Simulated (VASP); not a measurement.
Write the native input for VASP 6.6.1 that does the following.

```
Task                   : single point
Functional             : PBE
Potentials or basis    : VASP PAW PBE potentials, release 64 (Ca_sv, As)
Cutoff                 : 520 eV
k mesh                 : 3 × 3 × 4
Occupations            : gaussian, width 0.1 eV
Spin                   : no spin polarisation
Dipole correction      : no
Further INCAR settings : ALGO = Normal; EDIFF = 1e-06; NBANDS = 36
```

The structure of Ca4As3 lies in POSCAR:

```
Ca4As3
1.0
    5.7932081600      0.0000000000      0.0000000000
   -2.8966040800      5.0170654400      0.0000000000
    0.0000000000      0.0000000000      6.8052174100
Ca As
4 3
Direct
    0.3333333300      0.6666666700      0.7771939700
    0.3333333300      0.6666666700      0.2228060300
    0.6666666700      0.3333333300      0.2228060300
    0.6666666700      0.3333333300      0.7771939700
    0.6558253200      0.0000000000      0.0000000000
    0.0000000000      0.6558253200      0.0000000000
    0.3441746800      0.3441746800      0.0000000000
```

The cell was generated, and may not be a known phase.

The input as run:

INCAR

```
PREC = Accurate
ENCUT = 520
EDIFF = 1E-6
ISMEAR = 0
SIGMA = 0.1
LREAL = F
LASPH = T
NELM = 100
ALGO = Normal
ISIF = 2
LWAVE = F
LCHARG = F
GGA = PE
NBANDS = 36
```

KPOINTS

```
Automatic mesh
0
Gamma
  3 3 4
```

Potentials or basis: VASP PAW PBE potentials, release 64 (Ca_sv, As).

Launch:

```bash
$ cat potpaw_PBE.64/Ca_sv/POTCAR potpaw_PBE.64/As/POTCAR > POTCAR
$ mpirun -np 1 vasp_std > vasp.out
```

Results of the run:

```
Pressure               : 27.9 GPa
Largest force          : 6.086 eV/Å
Band gap on the k mesh : zero (an odd number of electrons rules out a gap without spin polarisation)
```

Caveat: the k points lie up to 0.42 Å⁻¹ apart, too coarse for converged energies and pressures of a metal; an odd number of electrons without spin polarisation forces a metal; a magnetic or distorted state may lie lower.

Wall time 44 s on 1 thread of Intel(R) Xeon(R) 6975P-C (Granite Rapids), with other jobs on the host, peak memory 0.35 GiB.
